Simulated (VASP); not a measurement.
# CoSi2 (Cm) in VASP: single point with PBE

Aim: the single point of CoSi2 with PBE.

All numbers are computed with VASP 6.6.1; they aren't measurements. Logs are shortened: lines on timing, memory, paths and dates and some standing lists are left out, and cuts for length are marked.

## (1) The cell of the first run

Symmetry: Cm, No. 8, monoclinic system. Conventional cell: a = 5.360 Å, b = 5.360 Å, c = 3.790 Å, α = 90.00°, β = 135.00°, γ = 90.00°. Co (site symmetry m) has 8 Si at 2.26 to 2.38 Å within 3.0 Å. Within 3.0 Å of Si (site symmetry 1) lie 4 Co at 2.26 to 2.38 Å and 6 Si at 2.60 to 2.76 Å.

## (2) Single point, PBE (atoms displaced along a vibrational mode)

Input file INCAR:

```
PREC = Accurate
ENCUT = 520
EDIFF = 1E-7
ISMEAR = 0
SIGMA = 0.15
LREAL = F
LASPH = T
NELM = 80
ALGO = Normal
ISIF = 2
LWAVE = F
LCHARG = T
GGA = PE
LELF = T
LVHAR = T
NBANDS = 16
```

Input file KPOINTS:

```
regular mesh
0
Gamma
  12 12 12
```

Input file POSCAR:

```
CoSi2
1.0
    0.0000000000      2.6801763726      2.6801763726
    2.6801763726      0.0000000000      2.6801763726
    2.6801763726      2.6801763726      0.0000000000
Co Si
1 2
Direct
   -0.0051919909      0.0051919909     -0.0051919909
    0.2630961531      0.2369038469      0.2477986523
    0.7477986523      0.7522013477      0.7630961531
```

Potentials or basis: VASP PAW PBE potentials, release 64 (Co, Si).

The run is started by

```console
$ cat potpaw_PBE.64/Co/POTCAR potpaw_PBE.64/Si/POTCAR > POTCAR
$ mpirun -np 1 vasp_std > vasp.out
```

OUTCAR:

```text
PREC = Accurate
   ENCUT = 520
   EDIFF = 1E-7
   ISMEAR = 0
   LREAL = F
   LASPH = T
   NELM = 80
   ISIF = 2
   GGA = PE

 ion  position               nearest neighbor table
   1  0.995  0.005  0.995-   3 2.26   2 2.26   2 2.31   3 2.31   2 2.33   3 2.33   2 2.38   3 2.38

   2  0.263  0.237  0.248-   1 2.26   1 2.31   1 2.33   1 2.38   3 2.60   3 2.68   3 2.68   3 2.68
                             3 2.68   3 2.76
   3  0.748  0.752  0.763-   1 2.26   1 2.31   1 2.33   1 2.38   2 2.60   2 2.68   2 2.68   2 2.68
                             2 2.68   2 2.76

  LATTYP: Found a face centered cubic cell.
 ALAT       =     5.3603527452

  Lattice vectors:

 A1 = (   0.0000000000,   2.6801763726,   2.6801763726)
 A2 = (   2.6801763726,   0.0000000000,   2.6801763726)
 A3 = (   2.6801763726,   2.6801763726,   0.0000000000)

Analysis of symmetry for initial positions (statically):
=====================================================================
 Subroutine PRICEL returns:
 Original cell was already a primitive cell.

 Routine SETGRP: Setting up the symmetry group for a
 face centered cubic supercell.

 Subroutine GETGRP returns: Found  2 space group operations
 (whereof  2 operations were pure point group operations)
 out of a pool of 48 trial point group operations.

The static configuration has the point symmetry C_1h.

Analysis of symmetry for dynamics (positions and initial velocities):
=====================================================================
 Subroutine PRICEL returns:
 Original cell was already a primitive cell.

 Routine SETGRP: Setting up the symmetry group for a
 face centered cubic supercell.

 Subroutine GETGRP returns: Found  2 space group operations
 (whereof  2 operations were pure point group operations)
 out of a pool of 48 trial point group operations.

The dynamic configuration has the point symmetry C_1h.

 Subroutine INISYM returns: Found  2 space group operations
 (whereof  2 operations are pure point group operations),
 and found     1 'primitive' translations

----------------------------------------------------------------------------------------

                                     Primitive cell

  volume of cell :      38.5053

  direct lattice vectors                    reciprocal lattice vectors
     0.000000000  2.680176373  2.680176373    -0.186554887  0.186554887  0.186554887
     2.680176373  0.000000000  2.680176373     0.186554887 -0.186554887  0.186554887
     2.680176373  2.680176373  0.000000000     0.186554887  0.186554887 -0.186554887

  length of vectors
     3.790341776  3.790341776  3.790341776     0.323122542  0.323122542  0.323122542

  position of ions in fractional coordinates (direct lattice)
     0.994808009  0.005191991  0.994808009
     0.263096153  0.236903847  0.247798652
     0.747798652  0.752201348  0.763096153

  ion indices of the primitive-cell ions
   primitive index   ion index
                 1           1
                 2           2
                 3           3

----------------------------------------------------------------------------------------

 KPOINTS: regular mesh

Automatic generation of k-mesh.
 Grid dimensions read from file:
 generate k-points for:   12   12   12

 Generating k-lattice:

  Cartesian coordinates                     Fractional coordinates (reciprocal lattice)
    -0.015546241  0.015546241  0.015546241     0.083333333  0.000000000  0.000000000
     0.015546241 -0.015546241  0.015546241     0.000000000  0.083333333  0.000000000
     0.015546241  0.015546241 -0.015546241     0.000000000  0.000000000  0.083333333

  Length of vectors
     0.026926879  0.026926879  0.026926879

  Shift w.r.t. Gamma in fractional coordinates (k-lattice)
     0.000000000  0.000000000  0.000000000

 Subroutine IBZKPT returns following result:
 ===========================================

 Found    476 irreducible k-points:

 Following reciprocal coordinates:
            Coordinates               Weight
  0.000000  0.000000  0.000000      1.000000
  0.083333  0.000000  0.000000      4.000000
  0.000000  0.083333  0.000000      4.000000
  0.166667  0.000000  0.000000      4.000000
  0.000000  0.166667  0.000000      4.000000
  0.250000  0.000000  0.000000      4.000000
[... 16 lines left out ...]
  0.250000  0.083333  0.000000      4.000000
  0.000000  0.250000  0.083333      4.000000
 [... further k-points ...]
   k-points           NKPTS =    476   k-points in BZ     NKDIM =    476   number of bands    NBANDS=     16
   number of dos      NEDOS =    301   number of ions     NIONS =      3
   total plane-waves  NPLWV =  21952
   dimension x,y,z NGX =    28 NGY =   28 NGZ =   28
   dimension x,y,z NGXF=    56 NGYF=   56 NGZF=   56
   ions per type =               1   2
   NGX,Y,Z   is equivalent  to a cutoff of  12.28, 12.28, 12.28 a.u.
   NGXF,Y,Z  is equivalent  to a cutoff of  24.56, 24.56, 24.56 a.u.
 SYSTEM =  unknown system
   PREC   = accura    normal or accurate (medium, high low for compatibility)
   ISTART =      0    job   : 0-new  1-cont  2-samecut
   ICHARG =      2    charge: 1-file 2-atom 10-const
   ISPIN  =      1    spin polarized calculation?
   LNONCOLLINEAR =      F non collinear calculations
   LSORBIT =      F    spin-orbit coupling
   LASPH  =      T    aspherical Exc in radial PAW
   ENCUT  =  520.0 eV  38.22 Ry    6.18 a.u.   7.05  7.05  7.05*2*pi/ulx,y,z
   NELM   =     80;   NELMIN=  2; NELMDL= -5     # of ELM steps
   EDIFF  = 0.1E-06   stopping-criterion for ELM
   LREAL  =      F    real-space projection
   EDIFFG = 0.1E-05   stopping-criterion for IOM
   NSW    =      0    number of steps for IOM
   IBRION =     -1    ionic relax: 0-MD 1-quasi-New 2-CG
   NFREE  =      0    steps in history (QN), initial steepest desc. (CG)
   ISIF   =      2    stress and relaxation
   ISYM   =      2    0-nonsym 1-usesym 2-fastsym
   POTIM  = 0.5000    time-step for ionic-motion
   TEBEG  =    0.0;   TEEND  =   0.0 temperature during run
   PSTRESS=    0.0 pullay stress
   NELECT =      17.0000    total number of electrons
   NUPDOWN=      -1.0000    fix difference up-down
   EMIN   =  10.00;   EMAX   =-10.00  energy-range for DOS
   EFERMI =   0.00;   METHOD = LEGACY
   ISMEAR =     0;   SIGMA  =   0.15  broadening in eV -4-tet -1-fermi 0-gaus
   EFERMI_NEDOS =   21; number of points for ismear=-14 and -15
   IALGO  =     38    algorithm
   IMIX   =      4    mixing-type and parameters
     AMIX     =   0.40;   BMIX     =  1.00
     AMIX_MAG =   1.60;   BMIX_MAG =  1.00
  volume/ion in A,a.u.               =      12.84        86.62
  Fermi-wavevector in a.u.,A,eV,Ry     =   1.246573  2.355682 21.142700  1.553945
  Thomas-Fermi vector in A             =   2.380744
   LORBIT       =      0    0 simple, 1 ext, 2 COOP (PROOUT), +10 PAW based schemes
   GGA     = PE    functional components
   LHFCALC =     F    Hartree Fock is set to
   AEXX    =    0.0000 exact exchange contribution
   IVDW    =     0    specifies the selected vdW correction
   LEPSILON=     F    determine dielectric tensor
   LRPA    =     F    only Hartree local field effects (RPA)
 non-spin polarized calculation
 Gauss-broadening in eV      SIGMA  =   0.15
  energy-cutoff  :      520.00
  volume of cell :       38.51
 maximum number of plane-waves:      1056
   NGX = 15   NGY = 15   NGZ = 15

 number of electron      17.0000001 magnetization

 Free energy of the ion-electron system (eV)
  ---------------------------------------------------
  ext. energy  EPLUGINS =         0.00000000
  ---------------------------------------------------
  free energy    TOTEN  =       -19.26330774 eV

  energy without entropy =      -19.25203752  energy(sigma->0) =      -19.25767263

 E-fermi :  10.0526     XC(G=0): -11.7337

 val. band max:       10.0499635704   @ k =   0.0833   0.4167   0.2500
 cond. band min:      10.0540375621   @ k =   0.0833  -0.3333  -0.1667
 fundamental gap:      0.0040739917
 Fermi energy:        10.0526363447

 k-point     1 :       0.0000    0.0000    0.0000
  band No.  band energies     occupation
      1      -3.0511      2.00000
      2       5.9458      2.00000
      3       5.9763      2.00000
      4       6.0440      2.00000
      5       8.1533      2.00000
      6       8.1643      2.00000
[... 8 lines left out ...]
     15      15.7417      0.00000
     16      15.9501      0.00000

 k-point     2 :       0.0833    0.0000    0.0000
  band No.  band energies     occupation
      1      -2.9454      2.00000
      2       5.6958      2.00000
      3       6.0113      2.00000
      4       6.0817      2.00000
      5       8.1188      2.00000
      6       8.1285      2.00000
[... 8 lines left out ...]
     15      15.4456      0.00000
     16      15.7456      0.00000

 k-point     3 :       0.0000    0.0833    0.0000
  band No.  band energies     occupation
      1      -2.9465      2.00000
      2       5.7488      2.00000
      3       5.9846      2.00000
      4       6.0334      2.00000
      5       8.1242      2.00000
      6       8.1367      2.00000
[... 8 lines left out ...]
     15      15.5104      0.00000
     16      15.6658      0.00000

 k-point     4 :       0.1667    0.0000    0.0000
  band No.  band energies     occupation
      1      -2.6300      2.00000
      2       5.0069      2.00000
      3       6.1351      2.00000
      4       6.1832      2.00000
      5       8.0425      2.00000
      6       8.0463      2.00000
[... 8 lines left out ...]
     15      15.6901      0.00000
     16      16.3605      0.00000
[... 324 lines left out ...]
 k-point    22 :       0.0833   -0.0833   -0.0833
  band No.  band energies     occupation
      1      -2.6661      2.00000
      2       5.2253      2.00000
      3       6.0645      2.00000
      4       6.0870      2.00000
      5       7.8736      2.00000
      6       8.2003      2.00000
[... 8 lines left out ...]
     15      16.1546      0.00000
     16      16.4807      0.00000

 k-point    23 :       0.2500    0.0833    0.0000
  band No.  band energies     occupation
      1      -2.2137      2.00000
      2       4.3804      2.00000
      3       6.1640      2.00000
      4       6.2931      2.00000
      5       7.7000      2.00000
      6       8.1903      2.00000
[... 8 lines left out ...]
     15      17.3126      0.00000
     16      17.7076      0.00000

 k-point    24 :       0.0000    0.2500    0.0833
  band No.  band energies     occupation
      1      -2.2213      2.00000
      2       4.3993      2.00000
      3       6.0984      2.00000
      4       6.2202      2.00000
      5       7.7643      2.00000
      6       8.2107      2.00000
[... 8 lines left out ...]
     15      17.3258      0.00000
     16      17.7286      0.00000

 [... further k-points ...]
[... 5 lines left out ...]
  --------------------------------------------------------------------------------------
  -------------------------------------------------------------------------------------
  Total        0.1414958      0.0256929      0.0612413      0.0000000      0.7259164      0.0000000
  in kB        5.8875400      1.0690618      2.5482069      0.0000000     30.2048768      0.0000000
  external PRESSURE =       3.1682695 kB  Pullay stress =       0.0000000 kB

 VOLUME and BASIS-vectors are now :
 -----------------------------------------------------------------------------
  energy-cutoff  :      520.00
  volume of cell :       38.51
      direct lattice vectors                 reciprocal lattice vectors
     0.000000000  2.680176373  2.680176373    -0.186554887  0.186554887  0.186554887
     2.680176373  0.000000000  2.680176373     0.186554887 -0.186554887  0.186554887
     2.680176373  2.680176373  0.000000000     0.186554887  0.186554887 -0.186554887

 POSITION                                       TOTAL-FORCE (eV/Angst)
 -----------------------------------------------------------------------------------
      2.68018      5.33252      2.68018         0.000000      0.664737      0.099057
      1.29909      1.36929      1.34009         0.456409     -0.332369     -0.049529
      4.06126      4.04946      4.02026        -0.456409     -0.332369     -0.049529
 -----------------------------------------------------------------------------------
    total drift:                                0.000000     -0.000102      0.000004

  FREE ENERGIE OF THE ION-ELECTRON SYSTEM (eV)
  ---------------------------------------------------
  free  energy   TOTEN  =       -19.2633077418 eV

  energy  without entropy=      -19.2520375213  energy(sigma->0) =      -19.25767263
```

Wall time 4.4 min (1 thread of Intel Xeon Platinum 8488C (Sapphire Rapids), shared host); peak memory 0.38 GiB.

Results:

* Free energy: -19.2633 eV
* Pressure: 0.3 GPa
* Largest force: 0.672 eV/Å
* Band gap on the k mesh: zero (an odd number of electrons rules out a gap without spin polarisation)

Forces in eV/Å, atoms in the order of the input:
```
Co   0.000  0.665  0.099
Si   0.456 -0.332 -0.050
Si  -0.456 -0.332 -0.050
```

Caveat: the cell differs from its parent crystal (atoms displaced along a vibrational mode); the run has no spin polarisation. Spin polarisation is off, so any magnetic state and its effect on volume and gap are missing.
